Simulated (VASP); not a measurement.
# Ca (Fm-3m) in VASP: single point with r2SCAN+rVV10

Aim: the single point of Ca with r2SCAN+rVV10.

Program: VASP 6.6.1. These are calculated values, not measurements. Logs are shortened: lines on timing, memory, paths and dates and some standing lists are left out, and cuts for length are marked.

**1. The cell of the first run**

The structure is cubic, space group Fm-3m (No. 225). The conventional cell has a = 5.547 Å, b = 5.547 Å, c = 5.547 Å, α = 90.00°, β = 90.00°, γ = 90.00°. Within 5.1 Å of Ca (site symmetry m-3m) lie 12 Ca at 3.92 Å.

**2. Single point, r2SCAN+rVV10**

Input file POSCAR:

```
Ca
1.0
    0.0000000000      2.7736053220      2.7736053220
    2.7736053220      0.0000000000      2.7736053220
    2.7736053220      2.7736053220      0.0000000000
Ca
1
Direct
    0.0000000000      0.0000000000      0.0000000000
```

Input file INCAR.step1:

```
SYSTEM = Ca
PREC = Accurate
ENCUT = 550
ISMEAR = 0
SIGMA = 0.1
LREAL = .FALSE.
LASPH = .TRUE.
NELM = 120
NBANDS = 11
GGA = PE
ALGO = Normal
EDIFF = 1E-5
LWAVE = .TRUE.
LCHARG = .FALSE.
GGA_COMPAT = .FALSE.
```

Input file INCAR.step2:

```
SYSTEM = Ca
PREC = Accurate
ENCUT = 550
EDIFF = 1E-6
ISMEAR = 0
SIGMA = 0.1
LREAL = .FALSE.
LASPH = .TRUE.
NELM = 120
ALGO = Normal
ISIF = 2
LWAVE = .FALSE.
LCHARG = .TRUE.
METAGGA = R2SCAN
LMIXTAU = .TRUE.
LUSE_VDW = .TRUE.
IVDW_NL = 2
BPARAM = 11.95
CPARAM = 0.0093
LELF = .TRUE.
LVHAR = .TRUE.
NBANDS = 11
ISTART = 1
GGA_COMPAT = .FALSE.
```

Input file KPOINTS:

```
regular mesh
0
G
  14 14 14
  0 0 0
```

Potentials or basis: VASP PAW PBE potentials, release 64 (Ca_sv).

Command:

```console
$ cat potpaw_PBE.64/Ca_sv/POTCAR > POTCAR
$ cp INCAR.step1 INCAR
$ mpirun -np 1 vasp_std > vasp.out
$ cp INCAR.step2 INCAR
$ mpirun -np 1 vasp_std > vasp.out
```

OUTCAR:

```text
SYSTEM = Ca
   PREC = Accurate
   ENCUT = 550
   EDIFF = 1E-6
   ISMEAR = 0
   LREAL = .FALSE.
   LASPH = .TRUE.
   NELM = 120
   ISIF = 2
   METAGGA = R2SCAN
   IVDW_NL = 2
   BPARAM = 11.95
   ISTART = 1

 ion  position               nearest neighbor table
   1  0.000  0.000  0.000-

  LATTYP: Found a face centered cubic cell.
 ALAT       =     5.5472106440

  Lattice vectors:

 A1 = (   0.0000000000,   2.7736053220,   2.7736053220)
 A2 = (   2.7736053220,   0.0000000000,   2.7736053220)
 A3 = (   2.7736053220,   2.7736053220,   0.0000000000)

Analysis of symmetry for initial positions (statically):
=====================================================================
 Subroutine PRICEL returns:
 Original cell was already a primitive cell.

 Routine SETGRP: Setting up the symmetry group for a
 face centered cubic supercell.

 Subroutine GETGRP returns: Found 48 space group operations
 (whereof 48 operations were pure point group operations)
 out of a pool of 48 trial point group operations.

The static configuration has the point symmetry O_h .

Analysis of symmetry for dynamics (positions and initial velocities):
=====================================================================
 Subroutine PRICEL returns:
 Original cell was already a primitive cell.

 Routine SETGRP: Setting up the symmetry group for a
 face centered cubic supercell.

 Subroutine GETGRP returns: Found 48 space group operations
 (whereof 48 operations were pure point group operations)
 out of a pool of 48 trial point group operations.

The dynamic configuration has the point symmetry O_h .

 Subroutine INISYM returns: Found 48 space group operations
 (whereof 48 operations are pure point group operations),
 and found     1 'primitive' translations

----------------------------------------------------------------------------------------

                                     Primitive cell

  volume of cell :      42.6741

  direct lattice vectors                    reciprocal lattice vectors
     0.000000000  2.773605322  2.773605322    -0.180270782  0.180270782  0.180270782
     2.773605322  0.000000000  2.773605322     0.180270782 -0.180270782  0.180270782
     2.773605322  2.773605322  0.000000000     0.180270782  0.180270782 -0.180270782

  length of vectors
     3.922470263  3.922470263  3.922470263     0.312238153  0.312238153  0.312238153

  position of ions in fractional coordinates (direct lattice)
     0.000000000  0.000000000  0.000000000

[... 82 lines left out ...]
   ISYM   =      2    0-nonsym 1-usesym 2-fastsym
   POTIM  = 0.5000    time-step for ionic-motion
   TEBEG  =    0.0;   TEEND  =   0.0 temperature during run
   PSTRESS=    0.0 pullay stress
   NELECT =      10.0000    total number of electrons
   NUPDOWN=      -1.0000    fix difference up-down
   EMIN   =  10.00;   EMAX   =-10.00  energy-range for DOS
   EFERMI =   0.00;   METHOD = LEGACY
   ISMEAR =     0;   SIGMA  =   0.10  broadening in eV -4-tet -1-fermi 0-gaus
   EFERMI_NEDOS =   21; number of points for ismear=-14 and -15
   IALGO  =     38    algorithm
   IMIX   =      4    mixing-type and parameters
     AMIX     =   0.40;   BMIX     =  1.00
     AMIX_MAG =   1.60;   BMIX_MAG =  1.00
  volume/ion in A,a.u.               =      42.67       287.98
  Fermi-wavevector in a.u.,A,eV,Ry     =   1.009300  1.907300 13.860065  1.018686
  Thomas-Fermi vector in A             =   2.142220
   LORBIT       =      0    0 simple, 1 ext, 2 COOP (PROOUT), +10 PAW based schemes
   METAGGA = R2SCAN    functional components
   LHFCALC =     F    Hartree Fock is set to
   AEXX    =    0.0000 exact exchange contribution
   IVDW_NL    =     2    kernel type
   BPARAM     =11.9500
   IVDW    =     0    specifies the selected vdW correction
   LEPSILON=     F    determine dielectric tensor
   LRPA    =     F    only Hartree local field effects (RPA)
 non-spin polarized calculation
 Gauss-broadening in eV      SIGMA  =   0.10
  energy-cutoff  :      550.00
  volume of cell :       42.67
 maximum number of plane-waves:      1268
 NGX is ok and might be reduce to    30

 number of electron       9.9999999 magnetization

 Free energy of the ion-electron system (eV)
  ---------------------------------------------------
  ext. energy  EPLUGINS =         0.00000000
  ---------------------------------------------------
  free energy    TOTEN  =        -6.75151204 eV

  energy without entropy =       -6.74524218  energy(sigma->0) =       -6.74837711

 E-fermi :   1.9293     XC(G=0):  -8.2023

 val. band max:        1.8932538561   @ k =  -0.3571   0.5000   0.1429
 cond. band min:       1.9383711995   @ k =  -0.3571   0.4286   0.1429
 fundamental gap:      0.0451173434
 Fermi energy:         1.9293492192

 k-point     1 :       0.0000    0.0000    0.0000
  band No.  band energies     occupation
      1     -41.8298      2.00000
      2     -21.8606      2.00000
      3     -21.8606      2.00000
      4     -21.8606      2.00000
      5      -2.3379      2.00000
      6       4.6443      0.00000
      7       4.6443      0.00000
      8       4.6443      0.00000
      9       5.7675      0.00000
     10       5.7675      0.00000
     11      11.4898      0.00000
[... 309 lines left out ...]
 k-point    24 :       0.2857    0.1429    0.0000
  band No.  band energies     occupation
      1     -41.8216      2.00000
      2     -21.9311      2.00000
      3     -21.8800      2.00000
      4     -21.8785      2.00000
      5      -1.0609      2.00000
      6       3.5550      0.00000
      7       4.5755      0.00000
      8       4.9550      0.00000
      9       5.4111      0.00000
     10       6.0773      0.00000
     11      10.1524      0.00000

 [... further k-points ...]

------------------------ aborting loop because EDIFF is reached ----------------------------------------

  FORCE on cell =-STRESS in cart. coord.  units (eV):
  Direction    XX          YY          ZZ          XY          YZ          ZX
  --------------------------------------------------------------------------------------
  -------------------------------------------------------------------------------------
  Total        0.0171765      0.0171765      0.0171765     -0.0000000      0.0000000      0.0000000
  in kB        0.6448822      0.6448822      0.6448822     -0.0000000      0.0000000      0.0000000
  external PRESSURE =       0.6448822 kB  Pullay stress =       0.0000000 kB

 VOLUME and BASIS-vectors are now :
 -----------------------------------------------------------------------------
  energy-cutoff  :      550.00
  volume of cell :       42.67
      direct lattice vectors                 reciprocal lattice vectors
     0.000000000  2.773605322  2.773605322    -0.180270782  0.180270782  0.180270782
     2.773605322  0.000000000  2.773605322     0.180270782 -0.180270782  0.180270782
     2.773605322  2.773605322  0.000000000     0.180270782  0.180270782 -0.180270782

 POSITION                                       TOTAL-FORCE (eV/Angst)
 -----------------------------------------------------------------------------------
      0.00000      0.00000      0.00000        -0.000000     -0.000000      0.000000
 -----------------------------------------------------------------------------------
    total drift:                               -0.000000     -0.000000      0.000000

  FREE ENERGIE OF THE ION-ELECTRON SYSTEM (eV)
  ---------------------------------------------------
  free  energy   TOTEN  =        -6.7515120436 eV

  energy  without entropy=       -6.7452421828  energy(sigma->0) =       -6.74837711
```

Run time: 3.3 min. Hardware: 1 thread of Intel Xeon 8481C, shared host; peak memory 0.32 GiB.

Results:

```yaml
Free_energy: -6.7515 eV
Pressure: 0.1 GPa
Band_gap_on_the_k_mesh: zero (bands 5 and 6 overlap by 0.51 eV)
```

Levels at points of the mesh, in eV from the Fermi level:
| k point | band 3 | band 4 | band 5 | band 6 | band 7 | band 8 |
| --- | --- | --- | --- | --- | --- | --- |
| (0.00, 0.00, 0.00) | -23.79 | -23.79 | -4.27 | 2.71 | 2.71 | 2.71 |
| (0.50, 0.00, 0.00) | -23.81 | -23.81 | -0.94 | -0.29 | 2.57 | 2.57 |
| (0.50, 0.50, 0.00) | -23.84 | -23.84 | -0.39 | 0.78 | 0.92 | 4.54 |

Caveat: the PAW data sets were made with another functional, which shifts forces and pressure a little.

The gap in the log of VASP goes by the Fermi energy; the results here count the filled bands.